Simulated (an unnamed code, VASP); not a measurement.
# Two plane-wave programs on AlC5

INCAR

```
PREC = Accurate ; ENCUT = 600
EDIFF = 1E-6 ; ISMEAR = 0
SIGMA = 0.1 ; LREAL = F
LASPH = T ; NELM = 60
ALGO = Normal ; ISIF = 3
LWAVE = F ; LCHARG = F
GGA = PE ; IBRION = 2
NSW = 100 ; EDIFFG = -0.01
```

KPOINTS

```
regular mesh
0
Gamma
  12 12 10
```

File POSCAR:

```
AlC5
1.0
    3.8283544318      0.0000000000      0.0000000000
   -1.9141772159      3.3154521927      0.0000000000
    0.0000000000      0.0000000000      3.7573730523
Al C
1 5
Direct
    0.0000000000      0.0000000000      0.5000000000
    0.0000000000      0.6152609806      0.0000000000
    0.6152609806      0.0000000000      0.0000000000
    0.3847390194      0.3847390194      0.0000000000
    0.6666666667      0.3333333333      0.5000000000
    0.3333333333      0.6666666667      0.5000000000
```

Input for the unnamed code:

```yaml
crystal:
  lattice:
    - [3.8283544318, 0.0, 0.0]
    - [-1.9141772159, 3.3154521927, 0.0]
    - [0.0, 0.0, 3.7573730523]
  atoms:
    - { symbol: Al, position: [0.0, 0.0, 0.5] }
    - { symbol: C, position: [0.0, 0.6152609806, 0.0] }
    - { symbol: C, position: [0.6152609806, 0.0, 0.0] }
    - { symbol: C, position: [0.3847390194, 0.3847390194, 0.0] }
    - { symbol: C, position: [0.6666666667, 0.3333333333, 0.5] }
    - { symbol: C, position: [0.3333333333, 0.6666666667, 0.5] }
basis:
  ecutwfc: 420
kpoints:
  mp_grid: { grid: [12, 12, 10] }
hamiltonian:
  xc: pbe
scf:
  occupations: { method: gaussian, width: 0.1 }
output:
  forces: true
  stress: true
  eigenvalues: true
  write_density: true
  write_potential: true
  elf: true
  volumetric_format: npy
relax:
  adjacent_minimum: "off"
  f_tol: 0.01
  max_steps: 80
  cell: { stress_tol: 0.05 }
```

Change from the starting cell: species swapped into the YMg5 type (P-62m, No. 189).

Alike in both runs: task relaxation of cell and atoms; functional PBE; k mesh 12 × 12 × 10; occupations gaussian, width 0.1 eV; no spin polarisation.

|  | VASP | unnamed code |
| --- | --- | --- |
| version | VASP 6.6.1 | unnamed code |
| potentials or method | VASP PAW PBE potentials, release 64 (Al, C), cutoff 600 eV | scalar-relativistic, plane waves, PAW |
| valence electrons in the cell | 23 | 23 |

```tsv
	VASP	unnamed code	unnamed code less VASP
gap on the k mesh at the Fermi level, each at its own relaxed structure (eV)	none	none	-
relaxed volume (Å³/atom)	9.52	12.95	+3.431
relaxed cell length with the largest relative difference (Å)	5.762	7.936	+2.1730
```

A gap of «none» marks a metal or a gap that the smearing closes. One of these differences is far larger than is usual between the two programs; its cause wasn't traced.

Noted on VASP's run: the volume moved by over 15 %.

Time and hardware:

|  | unnamed code | VASP |
| --- | --- | --- |
| wall time | 12 min | not given |
| run on | 1 thread | 1 core |
| processor | Arm Neoverse V1 | Intel Xeon Platinum 8488C (Sapphire Rapids) |
| launch command | `dft run input.yaml --threads 1 --pin off --max-ram 2560MiB --backend cpu --events-out ev --progress --plain --runs-dir out` | `mpirun -np 1 vasp_std > vasp.out` |

Each run was timed once on a shared host, so it is rough. The unnamed code's time covers its whole relaxation, of 46 steps. The unnamed code was a development build. These times show the scale of the cost.
